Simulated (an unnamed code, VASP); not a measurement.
**One calculation of CdS, two programs**

```
Cd S
1.0
     0.00000    2.87825    2.87825
     2.87825    0.00000    2.87825
     2.87825    2.87825    0.00000
Cd S
1 1
Cartesian
  0.0000 0.0000 0.0000
  1.4391 1.4391 1.4391
```

Alike in both runs: functional LDA; k mesh 8 × 8 × 8; occupations gaussian, width 0.02 eV; no spin polarisation.

The unnamed code relaxed the structure, and its values are those at the end. VASP's run is a single point on that final structure, the one shown.

|  | VASP | unnamed code |
| --- | --- | --- |
| version | VASP 6.6.1 | unnamed code |
| potentials or method | VASP PAW LDA potentials, release 64 (Cd, S), cutoff 500 eV | scalar-relativistic, plane waves, PAW |
| valence electrons in the cell | 18 | 26 |

|  | VASP | unnamed code | unnamed code less VASP |
| --- | --- | --- | --- |
| gap on the k mesh at the Fermi level (eV) | 0.98 | 0.95 | -0.030 |
| least direct gap on the mesh (eV) | 0.98 | 0.95 | -0.030 |
| pressure (GPa) | 0.6 | 0.0 | -0.54 |

LDA's correlation is that of Perdew and Zunger in VASP and of Perdew and Wang (1992) in the unnamed code. VASP's potentials hold 18 valence electrons a cell and the unnamed code's 26, so a difference there can come from the potentials and not from the codes.

Cost of the runs:

- unnamed code: 1.8 s of wall time on 4 threads of an AMD EPYC 7R43 (Zen 3), started by `dft run input.yaml --threads 4 --pin off --max-ram 10240MiB --backend cpu --events-out ev --progress --plain --runs-dir out`.

Each run was timed once on a shared host, so it is rough. The unnamed code's time covers its whole relaxation, of 3 steps. The unnamed code was a development build.
